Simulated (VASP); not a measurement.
# Mg2Sn (Fm-3m) in VASP: a series of runs

The runs below take Mg2Sn through elastic constants, with LDA.

Program: VASP 6.6.1. These are calculated values, not measurements. Logs are shortened: lines on timing, memory, paths and dates and some standing lists are left out, and cuts for length are marked.

### Step 1. The cell of the first run

It takes space group Fm-3m (No. 225, cubic). Conventional cell: a = 6.409 Å, b = 6.409 Å, c = 6.409 Å, α = 90.00°, β = 90.00°, γ = 90.00°. Within 3.7 Å of Mg (site symmetry -43m) lie 4 Sn at 2.78 Å and 6 Mg at 3.20 Å. Within 3.7 Å of Sn (site symmetry m-3m) lie 8 Mg at 2.78 Å.

### Step 2. Elastic constants, LDA

The input, INCAR:

```
ALGO = Normal
EDIFF = 1E-8
ENCUT = 600
GGA_COMPAT = False
IBRION = 6
ISIF = 3
ISMEAR = -1
LASPH = True
LCHARG = False
LREAL = False
LWAVE = False
NELM = 120
NFREE = 2
NSW = 1
POTIM = 0.015
PREC = Accurate
SIGMA = 0.1
```

The input, KPOINTS:

```
k-points
0
Gamma
  12 12 12
```

The input, POSCAR:

```
Mg2Sn
1.0
    0.0000000000      3.2045282963      3.2045282963
    3.2045282963      0.0000000000      3.2045282963
    3.2045282963      3.2045282963      0.0000000000
Mg Sn
2 1
Direct
    0.2500000000      0.2500000000      0.2500000000
    0.7500000000      0.7500000000      0.7500000000
    0.0000000000      0.0000000000      0.0000000000
```

Potentials or basis: VASP PAW LDA potentials, release 64 (Mg, Sn_d).

Command:

```sh
$ cat potpaw_LDA.64/Mg/POTCAR potpaw_LDA.64/Sn_d/POTCAR > POTCAR
$ mpirun -np 1 vasp_std > vasp.out
```

OUTCAR:

```text
EDIFF = 1E-8
   ENCUT = 600
   IBRION = 6
   ISIF = 3
   ISMEAR = -1
   LASPH = True
   LREAL = False
   NELM = 120
   NFREE = 2
   NSW = 1
   POTIM = 0.015
   PREC = Accurate

 ion  position               nearest neighbor table
   1  0.250  0.250  0.250-   3 2.78   3 2.78   3 2.78   3 2.78   2 3.20   2 3.20   2 3.20   2 3.20
                             2 3.20   2 3.20
   2  0.750  0.750  0.750-   3 2.78   3 2.78   3 2.78   3 2.78   1 3.20   1 3.20   1 3.20   1 3.20
                             1 3.20   1 3.20
   3  0.000  0.000  0.000-   1 2.78   2 2.78   2 2.78   2 2.78   2 2.78   1 2.78   1 2.78   1 2.78

  LATTYP: Found a face centered cubic cell.
 ALAT       =     6.4090565926

  Lattice vectors:

 A1 = (   0.0000000000,   3.2045282963,   3.2045282963)
 A2 = (   3.2045282963,   0.0000000000,   3.2045282963)
 A3 = (   3.2045282963,   3.2045282963,   0.0000000000)

Analysis of symmetry for initial positions (statically):
=====================================================================
 Subroutine PRICEL returns:
 Original cell was already a primitive cell.

 Routine SETGRP: Setting up the symmetry group for a
 face centered cubic supercell.

 Subroutine GETGRP returns: Found 48 space group operations
 (whereof 48 operations were pure point group operations)
 out of a pool of 48 trial point group operations.

The static configuration has the point symmetry O_h .

Analysis of symmetry for dynamics (positions and initial velocities):
=====================================================================
 Subroutine PRICEL returns:
 Original cell was already a primitive cell.

 Routine SETGRP: Setting up the symmetry group for a
 face centered cubic supercell.

 Subroutine GETGRP returns: Found 48 space group operations
 (whereof 48 operations were pure point group operations)
 out of a pool of 48 trial point group operations.

The dynamic configuration has the point symmetry O_h .

 Subroutine INISYM returns: Found 48 space group operations
 (whereof 48 operations are pure point group operations),
 and found     1 'primitive' translations

----------------------------------------------------------------------------------------

                                     Primitive cell

  volume of cell :      65.8146

  direct lattice vectors                    reciprocal lattice vectors
     0.000000000  3.204528296  3.204528296    -0.156029204  0.156029204  0.156029204
     3.204528296  0.000000000  3.204528296     0.156029204 -0.156029204  0.156029204
     3.204528296  3.204528296  0.000000000     0.156029204  0.156029204 -0.156029204

  length of vectors
     4.531887378  4.531887378  4.531887378     0.270250509  0.270250509  0.270250509

  position of ions in fractional coordinates (direct lattice)
     0.250000000  0.250000000  0.250000000
     0.750000000  0.750000000  0.750000000
     0.000000000  0.000000000  0.000000000

  ion indices of the primitive-cell ions
   primitive index   ion index
                 1           1
                 2           2
                 3           3

----------------------------------------------------------------------------------------

 KPOINTS: k-points

Automatic generation of k-mesh.
 Grid dimensions read from file:
 generate k-points for:   12   12   12

 Generating k-lattice:

  Cartesian coordinates                     Fractional coordinates (reciprocal lattice)
    -0.013002434  0.013002434  0.013002434     0.083333333  0.000000000  0.000000000
     0.013002434 -0.013002434  0.013002434     0.000000000  0.083333333  0.000000000
     0.013002434  0.013002434 -0.013002434     0.000000000  0.000000000  0.083333333

  Length of vectors
     0.022520876  0.022520876  0.022520876

  Shift w.r.t. Gamma in fractional coordinates (k-lattice)
     0.000000000  0.000000000  0.000000000

 Subroutine IBZKPT returns following result:
[... 69 lines left out ...]
     AMIX_MAG =   1.60;   BMIX_MAG =  1.00
  volume/ion in A,a.u.               =      21.94       148.05
  Fermi-wavevector in a.u.,A,eV,Ry     =   1.062653  2.008123 15.364132  1.129232
  Thomas-Fermi vector in A             =   2.198111
   LORBIT       =      0    0 simple, 1 ext, 2 COOP (PROOUT), +10 PAW based schemes
   GGA     = CA    functional components
   LHFCALC =     F    Hartree Fock is set to
   AEXX    =    0.0000 exact exchange contribution
   IVDW    =     0    specifies the selected vdW correction
   LEPSILON=     F    determine dielectric tensor
   LRPA    =     F    only Hartree local field effects (RPA)
 finite differences with symmetry
 non-spin polarized calculation
  energy-cutoff  :      600.00
  volume of cell :       65.81
 maximum number of plane-waves:      2214
   NGX = 19   NGY = 19   NGZ = 19

--------------------------------------- Ionic step        1  -------------------------------------------

 number of electron      18.0000005 magnetization

 Free energy of the ion-electron system (eV)
  ---------------------------------------------------
  ext. energy  EPLUGINS =         0.00000000
  ---------------------------------------------------
  free energy    TOTEN  =        -8.79560011 eV

  energy without entropy =       -8.78696724  energy(sigma->0) =       -8.79128367

------------------------ aborting loop because EDIFF is reached ----------------------------------------

  FORCE on cell =-STRESS in cart. coord.  units (eV):
  Direction    XX          YY          ZZ          XY          YZ          ZX
  --------------------------------------------------------------------------------------
  -------------------------------------------------------------------------------------
  Total        2.7509965      2.7509965      2.7509965      0.0000000      0.0000000      0.0000000
  in kB       66.9696902     66.9696902     66.9696902      0.0000000      0.0000000      0.0000000
  external PRESSURE =      66.9696902 kB  Pullay stress =       0.0000000 kB
[... 92 lines left out ...]
  FREE ENERGIE OF THE ION-ELECTRON SYSTEM (eV)
  ---------------------------------------------------
  free  energy   TOTEN  =        -8.7489465207 eV

  energy  without entropy=       -8.7403512458  energy(sigma->0) =       -8.74464888

[... ionic steps 4 to 14 ...]

--------------------------------------- Ionic step       15  -------------------------------------------

 number of electron      18.0000005 magnetization

------------------------ aborting loop because EDIFF is reached ----------------------------------------
[... 69 lines left out ...]
--------------------------------------- Ionic step       17  -------------------------------------------

 number of electron      18.0000003 magnetization

 Free energy of the ion-electron system (eV)
  ---------------------------------------------------
  ext. energy  EPLUGINS =         0.00000000
  ---------------------------------------------------
  free energy    TOTEN  =        -8.79477919 eV

  energy without entropy =       -8.78614621  energy(sigma->0) =       -8.79046270

 E-fermi :   5.2997     XC(G=0):  -9.5915

 val. band max:        5.2909913134   @ k =   0.0000   0.0000   0.0000
 cond. band min:       5.3852218287   @ k =   0.5000   0.5000   0.0000
 fundamental gap:      0.0942305152
 Fermi energy:         5.2997149587

 k-point     1 :       0.0000    0.0000    0.0000
  band No.  band energies     occupation
      1     -15.7126      2.00000
      2     -15.7126      2.00000
      3     -15.7126      2.00000
      4     -15.6523      2.00000
      5     -15.6523      2.00000
      6      -4.6249      2.00000
      7       5.2905      1.04592
      8       5.2905      1.04592
      9       5.2910      1.04359
     10       7.5513      0.00000
     11       7.7208      0.00000
     12       7.7211      0.00000
     13       7.7211      0.00000
[... 354 lines left out ...]
  band No.  band energies     occupation
      1     -15.7106      2.00000
      2     -15.7071      2.00000
      3     -15.7050      2.00000
      4     -15.6519      2.00000
      5     -15.6506      2.00000
      6      -2.9347      2.00000
      7       0.1948      2.00000
      8       2.7969      2.00000
      9       4.0217      1.99999
     10       6.6662      0.00000
     11       8.4184      0.00000
     12       8.5129      0.00000
     13      10.9239      0.00000

 [... further k-points ...]

------------------------ aborting loop because EDIFF is reached ----------------------------------------

  FORCE on cell =-STRESS in cart. coord.  units (eV):
  Direction    XX          YY          ZZ          XY          YZ          ZX
  --------------------------------------------------------------------------------------
  -------------------------------------------------------------------------------------
  Total        2.7506508      2.7536475      2.7536475      0.0000000     -0.0000000      0.0000000
  in kB       66.9612740     67.0342268     67.0342268      0.0000000     -0.0000000      0.0000000
  external PRESSURE =      67.0099092 kB  Pullay stress =       0.0000000 kB
[... 18 lines left out ...]
  FREE ENERGIE OF THE ION-ELECTRON SYSTEM (eV)
  ---------------------------------------------------
  free  energy   TOTEN  =        -8.7947791896 eV

  energy  without entropy=       -8.7861462112  energy(sigma->0) =       -8.79046270

 INTERNAL STRAIN TENSORS FROM STRAINED CELLS
 ============================================

 INTERNAL STRAIN TENSOR FOR ION    1 for displacements in x,y,z  (eV/Angst):
          X           Y           Z          XY          YZ          ZX
  --------------------------------------------------------------------------------
  x     0.00000    -0.00000     0.00000     0.00000    -4.76933     0.00000
  y    -0.00000    -0.00000     0.00000     0.00000     0.00000    -4.76935
  z    -0.00000    -0.00000    -0.00000    -4.76924    -0.00000     0.00000

 INTERNAL STRAIN TENSORS FROM DISPLACED ATOMS
 ============================================

 INTERNAL STRAIN TENSOR FOR ION    1 for displacements in x,y,z  (eV/Angst):
          X           Y           Z          XY          YZ          ZX
  --------------------------------------------------------------------------------
  x    -0.00000     0.00000     0.00000     0.00000    -4.80719     0.00000
  y     0.00000    -0.00000     0.00000     0.00000     0.00000    -4.80719
  z     0.00000     0.00000    -0.00000    -4.80719     0.00000     0.00000

 INTERNAL STRAIN TENSOR FOR ION    3 for displacements in x,y,z  (eV/Angst):
          X           Y           Z          XY          YZ          ZX
  --------------------------------------------------------------------------------
  x     0.00000     0.00000     0.00000     0.00000     0.00000     0.00000
  y     0.00000     0.00000     0.00000     0.00000     0.00000     0.00000
  z     0.00000     0.00000     0.00000     0.00000     0.00000     0.00000

 Eigenvectors and eigenvalues of the dynamical matrix
 ----------------------------------------------------

   1 f  =    7.844553 THz    49.288781 2PiTHz  261.666126 cm-1    32.442450 meV
             X         Y         Z           dx          dy          dz
      1.602264  1.602264  1.602264    -0.129843    0.144340    0.679931
      4.806792  4.806792  4.806792     0.129843   -0.144340   -0.679931
      0.000000  0.000000  0.000000    -0.000000   -0.000000    0.000000
[... 43 lines left out ...]
   9 f/i=    0.004499 THz     0.028265 2PiTHz    0.150057 cm-1     0.018605 meV
             X         Y         Z           dx          dy          dz
      1.602264  1.602264  1.602264     0.158474    0.196287   -0.286186
      4.806792  4.806792  4.806792     0.158474    0.196287   -0.286186
      0.000000  0.000000  0.000000     0.349748    0.433199   -0.631605

--------------------------------------------------------------------------------------------------------

 ELASTIC MODULI CONTR FROM IONIC RELAXATION (kBar)
 Direction    XX          YY          ZZ          XY          YZ          ZX
 --------------------------------------------------------------------------------
 XX          -0.0000     -0.0000     -0.0000     -0.0000     -0.0000     -0.0000
 YY          -0.0000     -0.0000     -0.0000     -0.0000     -0.0000     -0.0000
 ZZ          -0.0000     -0.0000     -0.0000     -0.0000     -0.0000     -0.0000
 XY          -0.0000     -0.0000     -0.0000   -183.8529     -0.0000     -0.0000
 YZ          -0.0000     -0.0000     -0.0000     -0.0000   -183.8529     -0.0000
 ZX          -0.0000     -0.0000     -0.0000     -0.0000     -0.0000   -183.8529
 --------------------------------------------------------------------------------

 TOTAL ELASTIC MODULI (kBar)
 Direction    XX          YY          ZZ          XY          YZ          ZX
 --------------------------------------------------------------------------------
 XX        1078.5780    476.4573    476.4573     -0.0000      0.0000      0.0000
 YY         476.4573   1078.5780    476.4573     -0.0000      0.0000     -0.0000
 ZZ         476.4573    476.4573   1078.5780     -0.0000     -0.0000     -0.0000
 XY          -0.0000     -0.0000     -0.0000    409.2899     -0.0000     -0.0000
 YZ           0.0000      0.0000     -0.0000     -0.0000    409.2899     -0.0000
 ZX           0.0000     -0.0000     -0.0000     -0.0000     -0.0000    409.2899
 --------------------------------------------------------------------------------
```

Wall time 29 min (1 thread of AMD EPYC 9R45 (Zen 5), shared host); peak memory 0.87 GiB.

Results:

```
Elastic constants C11, C12, C44 : 115, 54, 41 GPa
Voigt bulk modulus              : 74 GPa
Highest phonon frequency at Γ   : 262 cm⁻¹
```

Phonon frequencies in cm⁻¹ (negative: imaginary):
```tsv
q point	frequencies
(0.000, 0.000, 0.000)	0 0 0 239 239 239 262 262 262
```

Elastic tensor in Voigt notation (GPa, in the Cartesian axes of the cell as first typed):
```
115  54  54   0   0   0
 54 115  54   0   0   0
 54  54 115   0   0   0
  0   0   0  41   0   0
  0   0   0   0  41   0
  0   0   0   0   0  41
```

Clamped-ion elastic tensor (GPa):
```
115  54  54   0   0   0
 54 115  54   0   0   0
 54  54 115   0   0   0
  0   0   0  59   0   0
  0   0   0   0  59   0
  0   0   0   0   0  59
```

Note on the elastic constants: the cell is under a pressure of 6.7 GPa, the mean of the first three numbers on the first "in kB" line of OUTCAR. By convention, VASP's IBRION = 6 tables give the curvature of the energy in logarithmic strain, while the moduli and stability follow from the slopes of stress against strain. In a stressed cell the two differ by the pressure in the nine constants of the upper-left block (C11, C12, …, C33). So 6.7 GPa was added to those nine, and the others, such as C44, are unchanged. That makes C11 115 GPa in place of 108, and the Voigt bulk modulus 74 GPa in place of 68. The table in the OUTCAR excerpt is as VASP printed it.

Caveat: the cell is under stress, which shifts elastic constants; spin-orbit coupling is left out, which moves the levels of the heavy elements.

### Step 3. Elastic constants, LDA

This run uses another cell than the first one, of 23.73 Å³/atom.

The input, INCAR:

```
SYSTEM = Mg2Sn
ALGO = Normal ; EDIFF = 1E-8
ENCUT = 600 ; GGA = CA
GGA_COMPAT = .False. ; IBRION = 6
ISIF = 3 ; ISMEAR = -1
LASPH = .True. ; LCHARG = .False.
LREAL = .False. ; LWAVE = .False.
NELM = 120 ; NFREE = 2
NSW = 1 ; POTIM = 0.015
PREC = Accurate ; SIGMA = 0.1
```

The input, KPOINTS:

```
k-points
0
Gamma
  12 12 12
  0 0 0
```

The input, POSCAR:

```
Mg2Sn
1.0
    0.0000000000      3.2892713507      3.2892713507
    3.2892713507      0.0000000000      3.2892713507
    3.2892713507      3.2892713507      0.0000000000
Mg Sn
2 1
Direct
    0.2500000000      0.2500000000      0.2500000000
    0.7500000000      0.7500000000      0.7500000000
    0.0000000000      0.0000000000      0.0000000000
```

Potentials or basis: VASP PAW LDA potentials, release 64 (Mg, Sn_d).

Command:

```sh
$ cat potpaw_LDA.64/Mg/POTCAR potpaw_LDA.64/Sn_d/POTCAR > POTCAR
$ mpirun -np 1 vasp_std > vasp.out
```

Run time: 30 min. Hardware: 1 thread of AMD EPYC 9R45 (Zen 5), shared host; peak memory 0.96 GiB.

The run converged. Its results:

```
Elastic constants C11, C12, C44 : 90, 37, 36 GPa
Voigt bulk modulus              : 55 GPa
Highest phonon frequency at Γ   : 233 cm⁻¹
```

Phonon frequencies in cm⁻¹ (negative: imaginary):
```tsv
q point	frequencies
(0.000, 0.000, 0.000)	0 0 0 210 210 210 233 233 233
```

Elastic tensor in Voigt notation (GPa, in the Cartesian axes of the cell as first typed):
```
90 37 37  0  0  0
37 90 37  0  0  0
37 37 90  0  0  0
 0  0  0 36  0  0
 0  0  0  0 36  0
 0  0  0  0  0 36
```

Clamped-ion elastic tensor (GPa):
```
90 37 37  0  0  0
37 90 37  0  0  0
37 37 90  0  0  0
 0  0  0 46  0  0
 0  0  0  0 46  0
 0  0  0  0  0 46
```

Note on the elastic constants: here the cell is under a pressure of 1.7 GPa, so 1.7 GPa was added to the nine constants of the upper-left block (C11, C12, …, C33). That makes C11 90 GPa in place of 89, and the Voigt bulk modulus 55 GPa in place of 53.

Caveat: the cell is under stress, which shifts elastic constants; spin-orbit coupling is left out, which moves the levels of the heavy elements.
